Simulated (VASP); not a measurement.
CdSe, 4 atoms in the cell. The structure is hexagonal, space group P6_3mc (No. 186). The conventional cell has a = 4.398 Å, b = 4.398 Å, c = 7.168 Å, α = 90.00°, β = 90.00°, γ = 120.00°. Cd (site symmetry 3m) has 4 Se at 2.69 to 2.70 Å within 3.5 Å. Within 3.5 Å of Se (site symmetry 3m) lie 4 Cd at 2.69 to 2.70 Å. 

```yaml
Program: VASP 6.6.1
Task: single point
Functional: r2SCAN
Potentials_or_basis: VASP PAW PBE potentials, release 64 (Cd, Se)
Cutoff: 520 eV
k_mesh: 10 × 10 × 6
Occupations: gaussian, width 0.05 eV
Spin: no spin polarisation
Dipole_correction: no
Further_INCAR_settings: ALGO = Normal; EDIFF = 1e-06; NBANDS = 26
```

Potentials or basis: VASP PAW PBE potentials, release 64 (Cd, Se).

The run is started by

```bash
$ cat potpaw_PBE.64/Cd/POTCAR potpaw_PBE.64/Se/POTCAR > POTCAR
$ cp INCAR.step1 INCAR
$ mpirun -np 1 vasp_std > vasp.out
$ cp INCAR.step2 INCAR
$ mpirun -np 1 vasp_std > vasp.out
```

Hardware: 1 thread of Intel(R) Xeon(R) 6975P-C (Granite Rapids), on a shared host.

**Question.** How long does it take, and how much memory?

**Answer.** Run time: 10 min on 1 thread of Intel(R) Xeon(R) 6975P-C (Granite Rapids), with other jobs on the host, peak memory 0.37 GiB. Counts: k points 56.
